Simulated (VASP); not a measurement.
# NaHfSc4Nb3 (P-43m) in VASP: relaxation of cell and atoms with PBE

Aim: the relaxation of cell and atoms of NaHfSc4Nb3 with PBE.

Program: VASP 6.6.1. These are calculated values, not measurements. Logs are shortened: lines on timing, memory, paths and dates and some standing lists are left out, and cuts for length are marked.

**1. The cell of the first run**

Symmetry: P-43m, No. 215, cubic system. The conventional cell has a = 5.741 Å, b = 5.741 Å, c = 5.741 Å, α = 90.00°, β = 90.00°, γ = 90.00°. Within 3.4 Å of Na (site symmetry -43m) lie 4 Sc at 2.59 Å. Hf (site symmetry -43m) has 4 Sc at 2.38 Å and 6 Nb at 2.87 Å within 3.1 Å. Sc (site symmetry 3m) has 1 Hf at 2.38 Å and 3 Nb at 2.45 Å and 1 Na at 2.59 Å within 3.1 Å. Nb (site symmetry -42m) has 4 Sc at 2.45 Å and 2 Hf at 2.87 Å within 3.2 Å.

The cell was generated, and may not be a known phase.

**2. Relaxation of cell and atoms, PBE**

INCAR

```
SYSTEM = NaHfSc4Nb3
  PREC = Accurate
  ENCUT = 600
  EDIFF = 1E-6
  ISMEAR = 0
  SIGMA = 0.1
  LREAL = .FALSE.
  LASPH = .TRUE.
  NELM = 60
  ALGO = Fast
  ISIF = 3
  LWAVE = .FALSE.
  LCHARG = .FALSE.
  GGA = PE
  IBRION = 2
  NSW = 90
  EDIFFG = -0.04
```

KPOINTS

```
Automatic mesh
0
G
  4 4 4
  0 0 0
```

POSCAR

```
NaHfSc4Nb3
1.0
    5.7410022600      0.0000000000      0.0000000000
    0.0000000000      5.7410022600      0.0000000000
    0.0000000000      0.0000000000      5.7410022600
Na Hf Sc Nb
1 1 4 3
Direct
    0.5000000000      0.5000000000      0.5000000000
    0.0000000000      0.0000000000      0.0000000000
    0.2396750000      0.2396750000      0.2396750000
    0.7603250000      0.7603250000      0.2396750000
    0.2396750000      0.7603250000      0.7603250000
    0.7603250000      0.2396750000      0.7603250000
    0.0000000000      0.5000000000      0.0000000000
    0.0000000000      0.0000000000      0.5000000000
    0.5000000000      0.0000000000      0.0000000000
```

Potentials or basis: VASP PAW PBE potentials, release 64 (Na_pv, Hf_pv, Sc_sv, Nb_sv).

The run is started by

```bash
> cat potpaw_PBE.64/Na_pv/POTCAR potpaw_PBE.64/Hf_pv/POTCAR potpaw_PBE.64/Sc_sv/POTCAR potpaw_PBE.64/Nb_sv/POTCAR > POTCAR
> mpirun -np 1 vasp_std > vasp.out
```

OUTCAR:

```text
SYSTEM = NaHfSc4Nb3
   PREC = Accurate
   ENCUT = 600
   EDIFF = 1E-6
   ISMEAR = 0
   LREAL = .FALSE.
   LASPH = .TRUE.
   NELM = 60
   ISIF = 3
   GGA = PE
   IBRION = 2
   NSW = 90
   EDIFFG = -0.04

 ion  position               nearest neighbor table
   1  0.500  0.500  0.500-   3 2.59   4 2.59   5 2.59   6 2.59
   2  0.000  0.000  0.000-   3 2.38   4 2.38   5 2.38   6 2.38   7 2.87   8 2.87   9 2.87   8 2.87
                             7 2.87   9 2.87
   3  0.240  0.240  0.240-   2 2.38   7 2.45   9 2.45   8 2.45   1 2.59
   4  0.760  0.760  0.240-   2 2.38   7 2.45   9 2.45   8 2.45   1 2.59
   5  0.240  0.760  0.760-   2 2.38   7 2.45   9 2.45   8 2.45   1 2.59
   6  0.760  0.240  0.760-   2 2.38   7 2.45   9 2.45   8 2.45   1 2.59
   7  0.000  0.500  0.000-   3 2.45   4 2.45   5 2.45   6 2.45   2 2.87   2 2.87
   8  0.000  0.000  0.500-   3 2.45   4 2.45   5 2.45   6 2.45   2 2.87   2 2.87
   9  0.500  0.000  0.000-   3 2.45   4 2.45   5 2.45   6 2.45   2 2.87   2 2.87

  LATTYP: Found a simple cubic cell.
 ALAT       =     5.7410022600

  Lattice vectors:

 A1 = (   5.7410022600,   0.0000000000,   0.0000000000)
 A2 = (   0.0000000000,   5.7410022600,   0.0000000000)
 A3 = (   0.0000000000,   0.0000000000,   5.7410022600)

Analysis of symmetry for initial positions (statically):
=====================================================================
 Subroutine PRICEL returns:
 Original cell was already a primitive cell.

 Routine SETGRP: Setting up the symmetry group for a
 simple cubic supercell.

 Subroutine GETGRP returns: Found 24 space group operations
 (whereof 24 operations were pure point group operations)
 out of a pool of 48 trial point group operations.

The static configuration has the point symmetry T_d .

Analysis of symmetry for dynamics (positions and initial velocities):
=====================================================================
 Subroutine PRICEL returns:
 Original cell was already a primitive cell.

 Routine SETGRP: Setting up the symmetry group for a
 simple cubic supercell.

 Subroutine GETGRP returns: Found 24 space group operations
 (whereof 24 operations were pure point group operations)
 out of a pool of 48 trial point group operations.

The dynamic configuration has the point symmetry T_d .

 Subroutine INISYM returns: Found 24 space group operations
 (whereof 24 operations are pure point group operations),
 and found     1 'primitive' translations

----------------------------------------------------------------------------------------

                                     Primitive cell

  volume of cell :     189.2183

  direct lattice vectors                    reciprocal lattice vectors
     5.741002260  0.000000000  0.000000000     0.174185613  0.000000000  0.000000000
     0.000000000  5.741002260  0.000000000     0.000000000  0.174185613  0.000000000
     0.000000000  0.000000000  5.741002260     0.000000000  0.000000000  0.174185613

  length of vectors
     5.741002260  5.741002260  5.741002260     0.174185613  0.174185613  0.174185613

  position of ions in fractional coordinates (direct lattice)
     0.500000000  0.500000000  0.500000000
     0.000000000  0.000000000  0.000000000
     0.239675000  0.239675000  0.239675000
     0.760325000  0.760325000  0.239675000
     0.239675000  0.760325000  0.760325000
     0.760325000  0.239675000  0.760325000
     0.000000000  0.500000000  0.000000000
     0.000000000  0.000000000  0.500000000
     0.500000000  0.000000000  0.000000000

  ion indices of the primitive-cell ions
   primitive index   ion index
                 1           1
                 2           2
                 3           3
                 4           4
                 5           5
                 6           6
                 7           7
                 8           8
                 9           9

----------------------------------------------------------------------------------------

 KPOINTS: Automatic mesh

Automatic generation of k-mesh.
 Grid dimensions read from file:
 generate k-points for:    4    4    4

 Generating k-lattice:

  Cartesian coordinates                     Fractional coordinates (reciprocal lattice)
     0.043546403  0.000000000  0.000000000     0.250000000  0.000000000  0.000000000
     0.000000000  0.043546403  0.000000000     0.000000000  0.250000000  0.000000000
     0.000000000  0.000000000  0.043546403     0.000000000  0.000000000  0.250000000

  Length of vectors
     0.043546403  0.043546403  0.043546403

  Shift w.r.t. Gamma in fractional coordinates (k-lattice)
     0.000000000  0.000000000  0.000000000

 Subroutine IBZKPT returns following result:
 ===========================================

 Found     10 irreducible k-points:

 Following reciprocal coordinates:
            Coordinates               Weight
  0.000000  0.000000  0.000000      1.000000
  0.250000  0.000000  0.000000      6.000000
  0.500000  0.000000  0.000000      3.000000
  0.250000  0.250000  0.000000     12.000000
  0.500000  0.250000  0.000000     12.000000
  0.500000  0.500000  0.000000      3.000000
  0.250000  0.250000  0.250000      8.000000
  0.500000  0.250000  0.250000     12.000000
  0.500000  0.500000  0.250000      6.000000
  0.500000  0.500000  0.500000      1.000000
   k-points           NKPTS =     10   k-points in BZ     NKDIM =     10   number of bands    NBANDS=     60
   number of dos      NEDOS =    301   number of ions     NIONS =      9
   total plane-waves  NPLWV = 110592
   dimension x,y,z NGX =    48 NGY =   48 NGZ =   48
   dimension x,y,z NGXF=    96 NGYF=   96 NGZF=   96
   ions per type =               1   1   4   3
   NGX,Y,Z   is equivalent  to a cutoff of  13.90, 13.90, 13.90 a.u.
   NGXF,Y,Z  is equivalent  to a cutoff of  27.80, 27.80, 27.80 a.u.
 SYSTEM =  NaHfSc4Nb3
   PREC   = accura    normal or accurate (medium, high low for compatibility)
   ISTART =      0    job   : 0-new  1-cont  2-samecut
   ICHARG =      2    charge: 1-file 2-atom 10-const
   ISPIN  =      1    spin polarized calculation?
   LNONCOLLINEAR =      F non collinear calculations
   LSORBIT =      F    spin-orbit coupling
   LASPH  =      T    aspherical Exc in radial PAW
   ENCUT  =  600.0 eV  44.10 Ry    6.64 a.u.  11.47 11.47 11.47*2*pi/ulx,y,z
   NELM   =     60;   NELMIN=  2; NELMDL= -5     # of ELM steps
   EDIFF  = 0.1E-05   stopping-criterion for ELM
   LREAL  =      F    real-space projection
   EDIFFG = -.4E-01   stopping-criterion for IOM
   NSW    =     90    number of steps for IOM
   IBRION =      2    ionic relax: 0-MD 1-quasi-New 2-CG
   NFREE  =      1    steps in history (QN), initial steepest desc. (CG)
   ISIF   =      3    stress and relaxation
   ISYM   =      2    0-nonsym 1-usesym 2-fastsym
   POTIM  = 0.5000    time-step for ionic-motion
   TEBEG  =    0.0;   TEEND  =   0.0 temperature during run
   PSTRESS=    0.0 pullay stress
   NELECT =     100.0000    total number of electrons
   NUPDOWN=      -1.0000    fix difference up-down
   EMIN   =  10.00;   EMAX   =-10.00  energy-range for DOS
   EFERMI =   0.00;   METHOD = LEGACY
   ISMEAR =     0;   SIGMA  =   0.10  broadening in eV -4-tet -1-fermi 0-gaus
   EFERMI_NEDOS =   21; number of points for ismear=-14 and -15
   IALGO  =     68    algorithm
   IMIX   =      4    mixing-type and parameters
     AMIX     =   0.40;   BMIX     =  1.00
     AMIX_MAG =   1.60;   BMIX_MAG =  1.00
  volume/ion in A,a.u.               =      21.02       141.88
  Fermi-wavevector in a.u.,A,eV,Ry     =   1.323591  2.501224 23.835950  1.751893
  Thomas-Fermi vector in A             =   2.453188
   LORBIT       =      0    0 simple, 1 ext, 2 COOP (PROOUT), +10 PAW based schemes
   GGA     = PE    functional components
   LHFCALC =     F    Hartree Fock is set to
   AEXX    =    0.0000 exact exchange contribution
   IVDW    =     0    specifies the selected vdW correction
   LEPSILON=     F    determine dielectric tensor
   LRPA    =     F    only Hartree local field effects (RPA)
 conjugate gradient relaxation of ions
 non-spin polarized calculation
 RMM-DIIS sequential band-by-band and
 Gauss-broadening in eV      SIGMA  =   0.10
  energy-cutoff  :      600.00
  volume of cell :      189.22
 maximum number of plane-waves:      6382
 NGX is ok and might be reduce to    48

--------------------------------------- Ionic step        1  -------------------------------------------

 number of electron     100.0000003 magnetization

 Free energy of the ion-electron system (eV)
  ---------------------------------------------------
  ext. energy  EPLUGINS =         0.00000000
  ---------------------------------------------------
  free energy    TOTEN  =       -44.62058725 eV

  energy without entropy =      -44.54112091  energy(sigma->0) =      -44.58085408

 E-fermi :   5.7296     XC(G=0): -10.4242

 val. band max:        5.7231362014   @ k =   0.5000   0.2500   0.2500
 cond. band min:       5.7388045876   @ k =   0.5000   0.5000   0.5000
 fundamental gap:      0.0156683862
 Fermi energy:         5.7295840835

 k-point     1 :       0.0000    0.0000    0.0000
  band No.  band energies     occupation
      1     -48.4063      2.00000
      2     -48.3818      2.00000
      3     -48.3818      2.00000
      4     -42.8559      2.00000
      5     -42.8559      2.00000
      6     -42.8559      2.00000
[... 1381 lines left out ...]
     59       3.7288      0.00003
     60       4.2641      0.00000

[... ionic steps 4 to 7 ...]

--------------------------------------- Ionic step        8  -------------------------------------------

 number of electron     100.0000014 magnetization

------------------------ aborting loop because EDIFF is reached ----------------------------------------

  FORCE on cell =-STRESS in cart. coord.  units (eV):
  Direction    XX          YY          ZZ          XY          YZ          ZX
  --------------------------------------------------------------------------------------
  -------------------------------------------------------------------------------------
  Total        0.6044440      0.6044440      0.6044440      0.0000000      0.0000000     -0.0000000
  in kB        3.9103650      3.9103650      3.9103650      0.0000000      0.0000000     -0.0000000
  external PRESSURE =       3.9103650 kB  Pullay stress =       0.0000000 kB
[... 71 lines left out ...]
  energy  without entropy=      -51.2351722161  energy(sigma->0) =      -51.29992619

--------------------------------------- Ionic step       10  -------------------------------------------

 number of electron     100.0000015 magnetization

 Free energy of the ion-electron system (eV)
  ---------------------------------------------------
  ext. energy  EPLUGINS =         0.00000000
  ---------------------------------------------------
  free energy    TOTEN  =       -51.36550483 eV

  energy without entropy =      -51.23676658  energy(sigma->0) =      -51.30113571

 E-fermi :   3.6920     XC(G=0):  -9.3936

 val. band max:        3.6904217386   @ k =   0.2500   0.0000   0.0000
 cond. band min:       3.6954079262   @ k =   0.5000   0.0000   0.0000
 fundamental gap:      0.0049861876
 Fermi energy:         3.6920488396

 k-point     1 :       0.0000    0.0000    0.0000
  band No.  band energies     occupation
      1     -50.7463      2.00000
      2     -50.7442      2.00000
      3     -50.7442      2.00000
      4     -45.5998      2.00000
      5     -45.5998      2.00000
      6     -45.5998      2.00000
[... 655 lines left out ...]
  FREE ENERGIE OF THE ION-ELECTRON SYSTEM (eV)
  ---------------------------------------------------
  free  energy   TOTEN  =       -51.3655048324 eV

  energy  without entropy=      -51.2367665812  energy(sigma->0) =      -51.30113571

 reached required accuracy - stopping structural energy minimisation
```

Run time: 84 min. Hardware: 1 thread of AMD EPYC 9755, shared host; peak memory 0.46 GiB.

Results:

```yaml
Free_energy: -51.3655 eV
Relaxed_volume: 27.75 Å³/atom
Relaxed_cell: a = 6.298 Å, b = 6.298 Å, c = 6.298 Å, α = 90.00°, β = 90.00°, γ = 90.00°
Space_group_after_relaxing_to_0.1_Å: P-43m (No. 215)
Energy_gained_by_relaxing: 749.4 meV/atom
Ionic_steps: 10
Pressure_after_relaxing: 0.0 GPa
Band_gap_on_the_k_mesh: zero (bands 50 and 51 overlap by 0.08 eV)
```

Forces in eV/Å, atoms in the order of the input:
```
Na   0.000  0.000  0.000
Hf   0.000  0.000  0.000
Sc  -0.002 -0.002 -0.002
Sc   0.002  0.002 -0.002
Sc  -0.002  0.002  0.002
Sc   0.002 -0.002  0.002
Nb   0.000  0.000  0.000
Nb   0.000  0.000  0.000
Nb   0.000  0.000  0.000
```

Step by step:
```tsv
step	energy change (eV)	largest force (eV/Å)	pressure (GPa)	volume (Å³)
1	0.0000	4.9462	23.01	189.22
2	-6.2791	0.0055	-3.84	284.53
3	-6.5337	0.6875	-1.12	265.88
4	-6.5317	0.7493	-0.66	264.17
5	-6.6375	0.5747	-0.40	259.01
6	-6.7382	0.1846	0.24	249.52
7	-6.7410	0.0766	0.44	247.29
8	-6.7412	0.0954	0.39	247.66
9	-6.7441	0.0438	-0.25	250.78
10	-6.7449	0.0027	0.01	249.79
```

Final structure:
```
Na Hf Sc Nb
1.0
     6.29788    0.00000    0.00000
     0.00000    6.29788    0.00000
     0.00000    0.00000    6.29788
Na Hf Sc Nb
1 1 4 3
Cartesian
  3.1489 3.1489 3.1489
  0.0000 0.0000 0.0000
  1.6999 1.6999 1.6999
  4.5980 4.5980 1.6999
  1.6999 4.5980 4.5980
  4.5980 1.6999 4.5980
  0.0000 3.1489 0.0000
  0.0000 0.0000 3.1489
  3.1489 0.0000 0.0000
```

Levels at points of the mesh, in eV from the Fermi level:
```csv
k point,band 46,band 47,band 48,band 49,band 50,band 51,band 52,band 53,band 54,band 55
"(0.00, 0.00, 0.00)",-0.58,-0.20,-0.20,-0.20,-0.03,0.10,0.10,0.37,0.37,0.37
"(0.50, 0.00, 0.00)",-0.46,-0.22,-0.12,-0.12,0.00,0.11,0.36,0.37,0.58,0.79
"(0.50, 0.50, 0.00)",-0.56,-0.46,-0.33,-0.28,-0.28,0.01,0.06,0.06,0.11,0.73
"(0.50, 0.50, 0.50)",-0.39,-0.39,-0.39,-0.12,-0.12,0.22,0.22,0.22,0.24,0.24
```

Caveat: the volume moved by over 15 % at a fixed basis, so the end points are rough; spin-orbit coupling is left out, which moves the levels of the heavy elements.
